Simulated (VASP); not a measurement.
A run of VASP 6.6.1 is set up as follows.

Contents of INCAR:

```
SYSTEM = TlCl
PREC = Accurate
ENCUT = 500
EDIFF = 1E-6
ISMEAR = 0
SIGMA = 0.01
LREAL = .FALSE.
LASPH = .TRUE.
NELM = 120
ALGO = Normal
ISIF = 2
LWAVE = .FALSE.
LCHARG = .FALSE.
GGA = PE
NBANDS = 17
GGA_COMPAT = .FALSE.
```

The input KPOINTS:

```
Automatic mesh
0
G
  4 4 4
  0 0 0
```

The input POSCAR:

```
TlCl
1.0
    3.7224272100      0.0000000000      0.0000000000
    0.0000000000      3.7224272100      0.0000000000
    0.0000000000      0.0000000000      3.7224272100
Tl Cl
1 1
Direct
    0.0000000000      0.0000000000      0.0000000000
    0.5000000000      0.5000000000      0.5000000000
```

Potentials or basis: VASP PAW PBE potentials, release 64 (Tl_d, Cl).

Launch:

```sh
$ cat potpaw_PBE.64/Tl_d/POTCAR potpaw_PBE.64/Cl/POTCAR > POTCAR
$ mpirun -np 1 vasp_std > vasp.out
```

Task: Predict the band gap on the k mesh.

Result: 1.83 eV, direct.

Task: Predict the pressure.

Result: 4.5 GPa.

Caveat: the k points lie up to 0.42 Å⁻¹ apart; spin-orbit coupling is left out, which moves the levels of the heavy elements. PBE gaps usually lie below the measured ones, often by a third to a half.

Cost: the PBE single point behind this (2 atoms in its input) took 4.2 s of wall time on one MPI rank of Intel Xeon 6975P-C (Granite Rapids). The host was shared with other jobs, which can slow a run.
